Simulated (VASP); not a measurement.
# Fe (C2/m) in VASP: single point with r2SCAN

Aim: the single point of Fe with r2SCAN.

Program: VASP 6.6.1. These are calculated values, not measurements. Logs are shortened: lines on timing, memory, paths and dates and some standing lists are left out, and cuts for length are marked.

## (1) The cell of the first run

Symmetry: C2/m, No. 12, monoclinic system. The conventional cell has a = 5.696 Å, b = 3.291 Å, c = 8.332 Å, α = 90.00°, β = 103.08°, γ = 90.00°. Within 4.3 Å of Fe (site symmetry 2/m) lie 12 Fe at 3.29 to 3.30 Å. Fe (site symmetry m) has 12 Fe at 3.29 to 3.31 Å within 4.3 Å.

## (2) Single point, r2SCAN, collinear spin, ferromagnetic start

File POSCAR:

```
Fe
1.0
    2.8478054386     -1.6452582032      0.0062100319
    2.8478054386      1.6452582032      0.0062100319
   -1.9031257512      0.0000000000      8.1115153632
Fe
3
Direct
    0.0000000000      0.0000000000      0.5000000000
    0.2223469420      0.2223469420      0.1671327970
    0.7776530580      0.7776530580      0.8328672030
```

File INCAR.step1:

```
SYSTEM = Fe
  PREC = Accurate
  ENCUT = 520
  ISMEAR = 0
  SIGMA = 0.1
  LREAL = .FALSE.
  LASPH = .TRUE.
  NELM = 150
  ISPIN = 2
  MAGMOM = 4 4 4
  LMAXMIX = 4
  NBANDS = 23
  GGA = PE
  ALGO = Normal
  EDIFF = 1E-4
  LWAVE = .TRUE.
  LCHARG = .FALSE.
```

File INCAR.step2:

```
SYSTEM = Fe
  PREC = Accurate
  ENCUT = 520
  EDIFF = 1E-7
  ISMEAR = 0
  SIGMA = 0.1
  LREAL = .FALSE.
  LASPH = .TRUE.
  NELM = 150
  ALGO = Normal
  ISIF = 2
  LWAVE = .FALSE.
  LCHARG = .FALSE.
  ISPIN = 2
  MAGMOM = 4 4 4
  LORBIT = 11
  LMAXMIX = 4
  METAGGA = R2SCAN
  LMIXTAU = .TRUE.
  NBANDS = 23
  ISTART = 1
```

File KPOINTS:

```
regular mesh
0
G
  6 6 2
  0 0 0
```

Potentials or basis: VASP PAW PBE potentials, release 64 (Fe).

Started as:

```sh
$ cat potpaw_PBE.64/Fe/POTCAR > POTCAR
$ cp INCAR.step1 INCAR
$ mpirun -np 1 vasp_std > vasp.out
$ cp INCAR.step2 INCAR
$ mpirun -np 1 vasp_std > vasp.out
```

OUTCAR:

```text
SYSTEM = Fe
   PREC = Accurate
   ENCUT = 520
   EDIFF = 1E-7
   ISMEAR = 0
   LREAL = .FALSE.
   LASPH = .TRUE.
   NELM = 150
   ISIF = 2
   ISPIN = 2
   LORBIT = 11
   METAGGA = R2SCAN
   ISTART = 1

 ion  position               nearest neighbor table
   1  0.000  0.000  0.500-
   2  0.222  0.222  0.167-
   3  0.778  0.778  0.833-

  LATTYP: Found a base centered monoclinic cell.
 ALAT       =     5.6956244190
 B/A-ratio  =     0.5777270698
 C/A-ratio  =     1.4628388489
 COS(beta)  =    -0.2262941221

  Lattice vectors:

 A1 = (   2.8478054386,  -1.6452582032,   0.0062100319)
 A2 = (   2.8478054386,   1.6452582032,   0.0062100319)
 A3 = (  -1.9031257512,   0.0000000000,   8.1115153632)

Analysis of symmetry for initial positions (statically):
=====================================================================
 Subroutine PRICEL returns:
 Original cell was already a primitive cell.

 Routine SETGRP: Setting up the symmetry group for a
 base centered monoclinic supercell.

 Subroutine GETGRP returns: Found  4 space group operations
 (whereof  4 operations were pure point group operations)
 out of a pool of  4 trial point group operations.

The static configuration has the point symmetry C_2h.

Analysis of symmetry for dynamics (positions and initial velocities):
=====================================================================
 Subroutine PRICEL returns:
 Original cell was already a primitive cell.

 Routine SETGRP: Setting up the symmetry group for a
 base centered monoclinic supercell.

 Subroutine GETGRP returns: Found  4 space group operations
 (whereof  4 operations were pure point group operations)
 out of a pool of  4 trial point group operations.

The dynamic configuration has the point symmetry C_2h.

Analysis of structural, dynamic, and magnetic symmetry:
=====================================================================
 Subroutine PRICEL returns:
 Original cell was already a primitive cell.

 Routine SETGRP: Setting up the symmetry group for a
 base centered monoclinic supercell.

 Subroutine GETGRP returns: Found  4 space group operations
 (whereof  4 operations were pure point group operations)
 out of a pool of  4 trial point group operations.

The overall configuration has the point symmetry C_2h.

 Subroutine INISYM returns: Found  4 space group operations
 (whereof  4 operations are pure point group operations),
 and found     1 'primitive' translations

----------------------------------------------------------------------------------------

                                     Primitive cell

  volume of cell :      76.0499

  direct lattice vectors                    reciprocal lattice vectors
     2.847805439 -1.645258203  0.006210032     0.175484011 -0.303903666  0.041172102
     2.847805439  1.645258203  0.006210032     0.175484011  0.303903666  0.041172102
    -1.903125751  0.000000000  8.111515363    -0.000268695  0.000000000  0.123218486

  length of vectors
     3.288906952  3.288906952  8.331780669     0.353337259  0.353337259  0.123218779

  position of ions in fractional coordinates (direct lattice)
     0.000000000  0.000000000  0.500000000
     0.222346942  0.222346942  0.167132797
     0.777653058  0.777653058  0.832867203

  ion indices of the primitive-cell ions
   primitive index   ion index
                 1           1
                 2           2
                 3           3

----------------------------------------------------------------------------------------

 KPOINTS: regular mesh

Automatic generation of k-mesh.
 Grid dimensions read from file:
 generate k-points for:    6    6    2

 Generating k-lattice:

  Cartesian coordinates                     Fractional coordinates (reciprocal lattice)
     0.029247335 -0.050650611  0.006862017     0.166666667  0.000000000  0.000000000
     0.029247335  0.050650611  0.006862017     0.000000000  0.166666667  0.000000000
    -0.000134347  0.000000000  0.061609243     0.000000000  0.000000000  0.500000000

  Length of vectors
     0.058889543  0.058889543  0.061609389

  Shift w.r.t. Gamma in fractional coordinates (k-lattice)
     0.000000000  0.000000000  0.000000000

 Subroutine IBZKPT returns following result:
 ===========================================

 Found     26 irreducible k-points:

 Following reciprocal coordinates:
            Coordinates               Weight
  0.000000  0.000000  0.000000      1.000000
  0.166667  0.000000  0.000000      4.000000
  0.333333  0.000000  0.000000      4.000000
  0.500000  0.000000  0.000000      2.000000
  0.166667  0.166667  0.000000      2.000000
  0.333333  0.166667  0.000000      4.000000
[... 16 lines left out ...]
  0.333333  0.333333  0.500000      2.000000
  0.500000  0.333333  0.500000      4.000000
 [... further k-points ...]
   k-points           NKPTS =     26   k-points in BZ     NKDIM =     26   number of bands    NBANDS=     23
   number of dos      NEDOS =    301   number of ions     NIONS =      3
   total plane-waves  NPLWV =  36864
   dimension x,y,z NGX =    24 NGY =   24 NGZ =   64
   dimension x,y,z NGXF=    48 NGYF=   48 NGZF=  128
   ions per type =               3
   NGX,Y,Z   is equivalent  to a cutoff of  12.13, 12.13, 12.77 a.u.
   NGXF,Y,Z  is equivalent  to a cutoff of  24.26, 24.26, 25.54 a.u.
 SYSTEM =  Fe
   PREC   = accura    normal or accurate (medium, high low for compatibility)
   ISTART =      1    job   : 0-new  1-cont  2-samecut
   ICHARG =      0    charge: 1-file 2-atom 10-const
   ISPIN  =      2    spin polarized calculation?
   LNONCOLLINEAR =      F non collinear calculations
   LSORBIT =      F    spin-orbit coupling
   LASPH  =      T    aspherical Exc in radial PAW
   ENCUT  =  520.0 eV  38.22 Ry    6.18 a.u.   6.12  6.12 15.49*2*pi/ulx,y,z
   NELM   =    150;   NELMIN=  2; NELMDL=  0     # of ELM steps
   EDIFF  = 0.1E-06   stopping-criterion for ELM
   LREAL  =      F    real-space projection
   EDIFFG = 0.1E-05   stopping-criterion for IOM
   NSW    =      0    number of steps for IOM
   IBRION =     -1    ionic relax: 0-MD 1-quasi-New 2-CG
   NFREE  =      0    steps in history (QN), initial steepest desc. (CG)
   ISIF   =      2    stress and relaxation
   ISYM   =      2    0-nonsym 1-usesym 2-fastsym
   POTIM  = 0.5000    time-step for ionic-motion
   TEBEG  =    0.0;   TEEND  =   0.0 temperature during run
   PSTRESS=    0.0 pullay stress
   NELECT =      24.0000    total number of electrons
   NUPDOWN=      -1.0000    fix difference up-down
   EMIN   =  10.00;   EMAX   =-10.00  energy-range for DOS
   EFERMI =   0.00;   METHOD = LEGACY
   ISMEAR =     0;   SIGMA  =   0.10  broadening in eV -4-tet -1-fermi 0-gaus
   EFERMI_NEDOS =   21; number of points for ismear=-14 and -15
   IALGO  =     38    algorithm
   IMIX   =      4    mixing-type and parameters
     AMIX     =   0.40;   BMIX     =  1.00
     AMIX_MAG =   1.60;   BMIX_MAG =  1.00
  volume/ion in A,a.u.               =      25.35       171.07
  Fermi-wavevector in a.u.,A,eV,Ry     =   1.114583  2.106256 16.902453  1.242295
  Thomas-Fermi vector in A             =   2.251179
   LORBIT       =     11    0 simple, 1 ext, 2 COOP (PROOUT), +10 PAW based schemes
   METAGGA = R2SCAN    functional components
   LHFCALC =     F    Hartree Fock is set to
   AEXX    =    0.0000 exact exchange contribution
   IVDW    =     0    specifies the selected vdW correction
   LEPSILON=     F    determine dielectric tensor
   LRPA    =     F    only Hartree local field effects (RPA)
 spin polarized calculation
 Gauss-broadening in eV      SIGMA  =   0.10
  energy-cutoff  :      520.00
  volume of cell :       76.05
 maximum number of plane-waves:      2072
   NGX = 13   NGY = 13   NGZ = 31

 number of electron      23.9999999 magnetization       9.9697377

 number of electron      23.9999999 magnetization      10.1138754

 Free energy of the ion-electron system (eV)
  ---------------------------------------------------
  ext. energy  EPLUGINS =         0.00000000
  ---------------------------------------------------
  free energy    TOTEN  =       -37.07860679 eV

  energy without entropy =      -37.05125490  energy(sigma->0) =      -37.06493084

 E-fermi :   1.1217     XC(G=0):  -9.9814

 val. band max:        1.1201683709   @ k =   0.5000   0.5000   0.0000
 cond. band min:       1.1348333604   @ k =   0.3333   0.1667   0.5000
 fundamental gap:      0.0146649895
 Fermi energy:         1.1217128119

 spin component 1

 k-point     1 :       0.0000    0.0000    0.0000
  band No.  band energies     occupation
      1      -4.7558      1.00000
      2      -3.0748      1.00000
      3      -3.0635      1.00000
      4      -2.9767      1.00000
      5      -2.9701      1.00000
      6      -2.9636      1.00000
[... 15 lines left out ...]
     22      14.4352      0.00000
     23      14.5655      0.00000
[... 575 lines left out ...]
      1      -3.3256      1.00000
      2      -3.2454      1.00000
      3      -3.1854      1.00000
      4      -3.1381      1.00000
      5      -3.0820      1.00000
      6      -2.9656      1.00000
[... 15 lines left out ...]
     22       6.7136      0.00000
     23       6.9961      0.00000

 [... further k-points ...]

 spin component 2

 k-point     1 :       0.0000    0.0000    0.0000
  band No.  band energies     occupation
      1      -4.9830      1.00000
      2      -2.5501      1.00000
      3      -2.5498      1.00000
      4       0.3981      1.00000
      5       0.4070      1.00000
      6       0.7598      1.00000
[... 15 lines left out ...]
     22      16.2123      0.00000
     23      16.2339      0.00000
[... 575 lines left out ...]
      1      -1.2456      1.00000
      2      -0.2518      1.00000
      3       0.2330      1.00000
      4       0.3608      1.00000
      5       0.5269      1.00000
      6       0.8276      0.99998
[... 15 lines left out ...]
     22       7.8002      0.00000
     23       8.0694      0.00000

 [... further k-points ...]

------------------------ aborting loop because EDIFF is reached ----------------------------------------

  FORCE on cell =-STRESS in cart. coord.  units (eV):
  Direction    XX          YY          ZZ          XY          YZ          ZX
  --------------------------------------------------------------------------------------
  -------------------------------------------------------------------------------------
  Total      -10.7414944    -10.8450336     -9.9102721      0.0000000      0.0000000      0.2696855
  in kB     -226.2959504   -228.4772561   -208.7842110      0.0000000      0.0000000      5.6815878
  external PRESSURE =    -221.1858058 kB  Pullay stress =       0.0000000 kB

 VOLUME and BASIS-vectors are now :
 -----------------------------------------------------------------------------
  energy-cutoff  :      520.00
  volume of cell :       76.05
      direct lattice vectors                 reciprocal lattice vectors
     2.847805439 -1.645258203  0.006210032     0.175484011 -0.303903666  0.041172102
     2.847805439  1.645258203  0.006210032     0.175484011  0.303903666  0.041172102
    -1.903125751  0.000000000  8.111515363    -0.000268695  0.000000000  0.123218486

 POSITION                                       TOTAL-FORCE (eV/Angst)
 -----------------------------------------------------------------------------------
     -0.95156      0.00000      4.05576         0.000000      0.000000      0.000000
      0.94833      0.00000      1.35846        -0.001248      0.000000     -0.003114
      2.84416      0.00000      6.76547         0.001248      0.000000      0.003114
 -----------------------------------------------------------------------------------
    total drift:                                0.000000      0.000000     -0.000000

  FREE ENERGIE OF THE ION-ELECTRON SYSTEM (eV)
  ---------------------------------------------------
  free  energy   TOTEN  =       -37.0786067864 eV

  energy  without entropy=      -37.0512549002  energy(sigma->0) =      -37.06493084

 total charge

# of ion       s       p       d       tot
------------------------------------------
    1        0.329   0.185   5.891   6.405
    2        0.327   0.184   5.893   6.405
    3        0.327   0.184   5.893   6.405
--------------------------------------------------
tot          0.984   0.553  17.678  19.215

 magnetization (x)

# of ion       s       p       d       tot
------------------------------------------
    1        0.037  -0.027   3.458   3.467
    2        0.035  -0.025   3.453   3.463
    3        0.035  -0.025   3.453   3.463
--------------------------------------------------
tot          0.106  -0.077  10.364  10.394
```

Wall time 11 min (1 thread of Intel Xeon Platinum 8488C (Sapphire Rapids), shared host); peak memory 0.28 GiB.

Results:

| Quantity | Value |
| --- | --- |
| Free energy | -37.0786 eV |
| Pressure | -22.1 GPa |
| Largest force | 0.003 eV/Å |
| Net moment | 10.11 μB per cell |
| Site moments | Fe +3.47, +3.46 (each value once) μB |
| Valence electrons inside the program's atomic spheres | Fe 6.41 |

Forces on the atoms (eV/Å):
```
Fe   0.000  0.000  0.000
Fe  -0.001  0.000 -0.003
Fe   0.001  0.000  0.003
```

Levels at points of the mesh, in eV from the Fermi level:
Spin up:
| k point | band 14 | band 15 | band 16 | band 17 | band 18 | band 19 | band 20 | band 21 |
| --- | --- | --- | --- | --- | --- | --- | --- | --- |
| (0.00, 0.00, 0.00) | -3.64 | -3.63 | -3.38 | -2.72 | -2.71 | 4.64 | 4.67 | 13.31 |
| (0.50, 0.00, 0.00) | -3.12 | -2.96 | -0.42 | -0.18 | 0.69 | 1.91 | 2.72 | 3.28 |
| (0.50, 0.50, 0.00) | -3.12 | -2.97 | -0.22 | -0.03 | 0.23 | 1.23 | 3.51 | 4.49 |
| (0.00, 0.00, 0.50) | -3.59 | -3.57 | -3.41 | -3.40 | -0.16 | 0.74 | 10.00 | 10.02 |
| (0.50, 0.00, 0.50) | -3.12 | -2.96 | -0.22 | -0.03 | 0.22 | 1.21 | 3.54 | 4.51 |
| (0.50, 0.50, 0.50) | -3.13 | -2.98 | -0.42 | -0.18 | 0.67 | 1.90 | 2.74 | 3.31 |
Spin down:
```tsv
k point	band 4	band 5	band 6	band 7	band 8	band 9	band 10	band 11
(0.00, 0.00, 0.00)	-0.72	-0.71	-0.36	0.29	0.31	0.32	0.42	0.42
(0.50, 0.00, 0.00)	-0.80	-0.69	-0.25	-0.05	0.32	0.35	1.00	1.17
(0.50, 0.50, 0.00)	-0.96	-0.45	-0.32	-0.12	0.00	0.82	1.08	1.10
(0.00, 0.00, 0.50)	-0.53	-0.50	-0.50	0.27	0.33	0.35	0.40	0.41
(0.50, 0.00, 0.50)	-0.95	-0.46	-0.31	-0.14	-0.04	0.84	1.07	1.10
(0.50, 0.50, 0.50)	-0.78	-0.72	-0.27	-0.04	0.36	0.41	0.99	1.10
```

Caveat: the k points lie up to 0.39 Å⁻¹ apart; the PAW data sets were made with another functional, which shifts forces and pressure a little.
